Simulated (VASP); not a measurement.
# BeB (P-6m2) in VASP: relaxation of cell and atoms with PBE

Aim: the relaxation of cell and atoms of BeB with PBE.

Everything below comes from runs of VASP 6.6.1. Logs are shortened: lines on timing, memory, paths and dates and some standing lists are left out, and cuts for length are marked.

## (1) The cell of the first run

Symmetry: P-6m2, No. 187, hexagonal system. Conventional cell: a = 2.468 Å, b = 2.468 Å, c = 2.407 Å, α = 90.00°, β = 90.00°, γ = 120.00°. Within 2.5 Å of Be (site symmetry -6m2) lie 6 B at 1.87 Å and 8 Be at 2.41 to 2.47 Å. B (site symmetry -6m2) has 6 Be at 1.87 Å and 8 B at 2.41 to 2.47 Å within 2.5 Å.

## (2) Relaxation of cell and atoms, PBE

Input file INCAR:

```
SYSTEM = BeB
ALGO = Normal
EDIFF = 1E-7
EDIFFG = -0.04
ENCUT = 600
GGA = PE
GGA_COMPAT = .False.
IBRION = 2
ISIF = 3
ISMEAR = 0
LASPH = .True.
LCHARG = .False.
LREAL = .False.
LWAVE = .False.
NELM = 120
NELMIN = 4
NSW = 90
PREC = Accurate
SIGMA = 0.1
```

Input file KPOINTS:

```
k-points
0
Gamma
  6 6 8
  0 0 0
```

Input file POSCAR:

```
BeB
1.0
    2.4679588135      0.0000000000      0.0000000000
   -1.2339794067      2.1373150280      0.0000000000
    0.0000000000      0.0000000000      2.4071201609
Be B
1 1
Direct
    0.0000000000      0.0000000000      0.0000000000
    0.6666666667      0.3333333333      0.5000000000
```

Potentials or basis: VASP PAW PBE potentials, release 64 (Be, B).

Command:

```console
> cat potpaw_PBE.64/Be/POTCAR potpaw_PBE.64/B/POTCAR > POTCAR
> mpirun -np 1 vasp_std > vasp.out
```

OUTCAR:

```text
SYSTEM = BeB
   EDIFF = 1E-7
   EDIFFG = -0.04
   ENCUT = 600
   GGA = PE
   IBRION = 2
   ISIF = 3
   ISMEAR = 0
   LASPH = .True.
   LREAL = .False.
   NELM = 120
   NELMIN = 4
   NSW = 90
   PREC = Accurate

 ion  position               nearest neighbor table
   1  0.000  0.000  0.000-   2 1.87   2 1.87   2 1.87   2 1.87   2 1.87   2 1.87
   2  0.667  0.333  0.500-   1 1.87   1 1.87   1 1.87   1 1.87   1 1.87   1 1.87

  LATTYP: Found a hexagonal cell.
 ALAT       =     2.4679588135
 C/A-ratio  =     0.9753485949

  Lattice vectors:

 A1 = (   2.4679588135,   0.0000000000,   0.0000000000)
 A2 = (  -1.2339794067,   2.1373150280,   0.0000000000)
 A3 = (   0.0000000000,   0.0000000000,   2.4071201609)

Analysis of symmetry for initial positions (statically):
=====================================================================
 Subroutine PRICEL returns:
 Original cell was already a primitive cell.

 Routine SETGRP: Setting up the symmetry group for a
 hexagonal supercell.

 Subroutine GETGRP returns: Found 12 space group operations
 (whereof 12 operations were pure point group operations)
 out of a pool of 24 trial point group operations.

The static configuration has the point symmetry D_3h.

Analysis of symmetry for dynamics (positions and initial velocities):
=====================================================================
 Subroutine PRICEL returns:
 Original cell was already a primitive cell.

 Routine SETGRP: Setting up the symmetry group for a
 hexagonal supercell.

 Subroutine GETGRP returns: Found 12 space group operations
 (whereof 12 operations were pure point group operations)
 out of a pool of 24 trial point group operations.

The dynamic configuration has the point symmetry D_3h.

 Subroutine INISYM returns: Found 12 space group operations
 (whereof 12 operations are pure point group operations),
 and found     1 'primitive' translations

----------------------------------------------------------------------------------------

                                     Primitive cell

  volume of cell :      12.6971

  direct lattice vectors                    reciprocal lattice vectors
     2.467958814  0.000000000  0.000000000     0.405193148  0.233938373  0.000000000
    -1.233979407  2.137315028  0.000000000     0.000000000  0.467876746  0.000000000
     0.000000000  0.000000000  2.407120161     0.000000000  0.000000000  0.415434184

  length of vectors
[... 108 lines left out ...]
   LHFCALC =     F    Hartree Fock is set to
   AEXX    =    0.0000 exact exchange contribution
   IVDW    =     0    specifies the selected vdW correction
   LEPSILON=     F    determine dielectric tensor
   LRPA    =     F    only Hartree local field effects (RPA)
 conjugate gradient relaxation of ions
 non-spin polarized calculation
 Gauss-broadening in eV      SIGMA  =   0.10
  energy-cutoff  :      600.00
  volume of cell :       12.70
 maximum number of plane-waves:       441
 NGX is ok and might be reduce to    20

--------------------------------------- Ionic step        1  -------------------------------------------

 number of electron       5.0000000 magnetization

 Free energy of the ion-electron system (eV)
  ---------------------------------------------------
  ext. energy  EPLUGINS =         0.00000000
  ---------------------------------------------------
  free energy    TOTEN  =        -8.37589073 eV

  energy without entropy =       -8.37318069  energy(sigma->0) =       -8.37453571

------------------------ aborting loop because EDIFF is reached ----------------------------------------

  FORCE on cell =-STRESS in cart. coord.  units (eV):
  Direction    XX          YY          ZZ          XY          YZ          ZX
  --------------------------------------------------------------------------------------
  -------------------------------------------------------------------------------------
  Total        3.3085267      3.3085267      2.3879729      0.0000000      0.0000000      0.0000000
  in kB      417.4851243    417.4851243    301.3254176      0.0000000      0.0000000      0.0000000
  external PRESSURE =     378.7652220 kB  Pullay stress =       0.0000000 kB
[... 89 lines left out ...]
  FREE ENERGIE OF THE ION-ELECTRON SYSTEM (eV)
  ---------------------------------------------------
  free  energy   TOTEN  =        -8.6813510716 eV

  energy  without entropy=       -8.6756189206  energy(sigma->0) =       -8.67848500

[... ionic steps 4 to 9 ...]

--------------------------------------- Ionic step       10  -------------------------------------------

 number of electron       5.0000000 magnetization

------------------------ aborting loop because EDIFF is reached ----------------------------------------
[... 67 lines left out ...]
--------------------------------------- Ionic step       12  -------------------------------------------

 number of electron       5.0000000 magnetization

 Free energy of the ion-electron system (eV)
  ---------------------------------------------------
  ext. energy  EPLUGINS =         0.00000000
  ---------------------------------------------------
  free energy    TOTEN  =       -10.11079591 eV

  energy without entropy =      -10.10875869  energy(sigma->0) =      -10.10977730

 E-fermi :   5.3096     XC(G=0): -10.9866

 val. band max:        5.1882991360   @ k =   0.1667   0.0000   0.2500
 cond. band min:       5.3333119253   @ k =   0.5000   0.0000   0.2500
 fundamental gap:      0.1450127893
 Fermi energy:         5.3095504735

 k-point     1 :       0.0000    0.0000    0.0000
  band No.  band energies     occupation
      1      -7.1120      2.00000
      2       5.0647      1.99947
      3       5.0647      1.99947
      4      11.8323      0.00000
      5      11.8323      0.00000
      6      13.2075      0.00000
[... 199 lines left out ...]
 k-point    24 :       0.3333    0.0000    0.3750
  band No.  band energies     occupation
      1      -1.2092      2.00000
      2       3.5608      2.00000
      3       8.8777      0.00000
      4       8.9652      0.00000
      5      14.4409      0.00000
      6      17.6835      0.00000

 [... further k-points ...]

------------------------ aborting loop because EDIFF is reached ----------------------------------------

  FORCE on cell =-STRESS in cart. coord.  units (eV):
  Direction    XX          YY          ZZ          XY          YZ          ZX
  --------------------------------------------------------------------------------------
  -------------------------------------------------------------------------------------
  Total        0.0190758      0.0190758     -0.0133718      0.0000000      0.0000000      0.0000000
  in kB        1.9814075      1.9814075     -1.3889346      0.0000000      0.0000000      0.0000000
  external PRESSURE =       0.8579601 kB  Pullay stress =       0.0000000 kB
[... 17 lines left out ...]
  FREE ENERGIE OF THE ION-ELECTRON SYSTEM (eV)
  ---------------------------------------------------
  free  energy   TOTEN  =       -10.1107959068 eV

  energy  without entropy=      -10.1087586890  energy(sigma->0) =      -10.10977730

 reached required accuracy - stopping structural energy minimisation
```

OSZICAR:

```text
N       E                     dE             d eps       ncg     rms          rms(c)
DAV:   1     0.301276990671E+01    0.30128E+01   -0.27855E+03   420   0.752E+02
DAV:   2    -0.836474591606E+01   -0.11378E+02   -0.11047E+02   606   0.112E+02
DAV:   3    -0.851214242728E+01   -0.14740E+00   -0.14689E+00   486   0.118E+01
[... 100 lines left out ...]
DAV:   3    -0.101107964913E+02    0.14199E-03   -0.22924E-04   582   0.148E-01    0.751E-03
DAV:   4    -0.101107953921E+02    0.10993E-05   -0.12408E-05   492   0.253E-02    0.258E-03
DAV:   5    -0.101107957717E+02   -0.37967E-06   -0.28310E-07   480   0.576E-03    0.115E-03
DAV:   6    -0.101107959199E+02   -0.14815E-06   -0.20064E-08   258   0.118E-03    0.201E-04
DAV:   7    -0.101107959068E+02    0.13051E-07   -0.47332E-09   240   0.505E-04
  12 F= -.10110796E+02 E0= -.10109777E+02  d E =-.519012E-03
```

CONTCAR:

```text
BeB
   1.00000000000000
     3.1176687311434179    0.0000000000170974    0.0000000000000000
    -1.5588343654937389    2.6999803217744351   -0.0000000000000001
     0.0000000000000000   -0.0000000000000000    1.8324379899628831
  Be              B
     1     1
Direct
     0.0000000000000000    0.0000000000000000    0.0000000000000000
     0.6666666667000030    0.3333333332999970    0.5000000000000000

  0.00000000E+00  0.00000000E+00  0.00000000E+00
  0.00000000E+00  0.00000000E+00  0.00000000E+00
```

Run time: 18 s. Hardware: 1 thread of Intel Xeon 8481C, shared host; peak memory 0.12 GiB.

What came out:

| Property | Result |
| --- | --- |
| Free energy | -10.1108 eV |
| Relaxed volume | 7.71 Å³/atom |
| Relaxed cell | a = 3.118 Å, b = 3.118 Å, c = 1.832 Å, α = 90.00°, β = 90.00°, γ = 120.00° |
| Space group after relaxing (to 0.1 Å) | P-6m2 (No. 187) |
| Energy gained by relaxing | 867.5 meV/atom |
| Ionic steps | 12 |
| Pressure after relaxing | 0.1 GPa |
| Band gap on the k mesh | zero (an odd number of electrons rules out a gap without spin polarisation) |

Step by step:
```
step  energy change (eV)  largest force (eV/Å)  pressure (GPa)  volume (Å³)
   1              0.0000                0.0000           37.88        12.70
   2             -0.3053                0.0000           -0.33        15.66
   3             -0.3055                0.0000           -1.09        15.75
   4             -0.3619                0.0000           -1.15        15.80
   5             -0.5081                0.0000           -2.74        15.87
   6             -0.9725                0.0000           -6.35        15.84
   7             -1.6380                0.0000            9.06        15.12
   8             -1.6839                0.0000           -4.04        15.51
   9             -1.7338                0.0000            0.14        15.37
  10             -1.7344                0.0000            1.26        15.34
  11             -1.7261                0.0000           -4.44        15.79
  12             -1.7349                0.0000            0.09        15.42
```

Final structure:
```
Be B
1.0
     3.11767    0.00000    0.00000
    -1.55883    2.69998    0.00000
     0.00000    0.00000    1.83244
Be B
1 1
Direct
  0.00000 0.00000 0.00000
  0.66667 0.33333 0.50000
```

Caveat: the k points lie up to 0.43 Å⁻¹ apart in the final cell, too coarse for converged energies and pressures of a metal; the volume moved by over 15 % at a fixed basis, so the end points are rough; an odd number of electrons without spin polarisation forces a metal; a magnetic or distorted state may lie lower.

The gap in the log of VASP goes by the Fermi energy; the results here count the filled bands.